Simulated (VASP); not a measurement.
Crystal: AlRu.

```
CELL_PARAMETERS angstrom
2.99160 0.00000 0.00000
0.00000 2.99160 0.00000
0.00000 0.00000 2.99160
ATOMIC_POSITIONS crystal
Al 0.00000 0.00000 0.00000
Ru 0.50000 0.50000 0.50000
```

* Program: VASP 6.6.1
* Task: relaxation of cell and atoms
* Functional: LDA
* Potentials or basis: VASP PAW LDA potentials, release 64 (Al, Ru_pv)
* Cutoff: 500 eV
* k mesh: 9 × 9 × 9
* Occupations: gaussian, width 0.1 eV
* Spin: no spin polarisation

At the start: pressure -7.7 GPa; volume 13.39 Å³/atom.

Where does the relaxation end?

Over 3 steps the energy falls by 11.7 meV/atom and the volume is 12.92 Å³/atom (-3.5 %); space group Pm-3m (No. 221, to 0.1 Å) before and after.

Step by step:
```csv
step,energy change (eV),largest force (eV/Å),pressure (GPa),volume (Å³)
1,0.0000,0.0000,-7.68,26.77
2,0.0438,0.0000,15.46,24.36
3,-0.0233,0.0000,-0.14,25.85
```

Final structure:
```
CELL_PARAMETERS angstrom
2.95669 0.00000 0.00000
0.00000 2.95669 0.00000
0.00000 0.00000 2.95669
ATOMIC_POSITIONS crystal
Al 0.00000 0.00000 0.00000
Ru 0.50000 0.50000 0.50000
```

Cost: the LDA cell relaxation behind this (2 atoms in its input) took 12 s of wall time on one MPI rank of Intel Xeon (Emerald Rapids). Command: `mpirun -np 1 vasp_std > vasp.out`. The host was shared with other jobs.
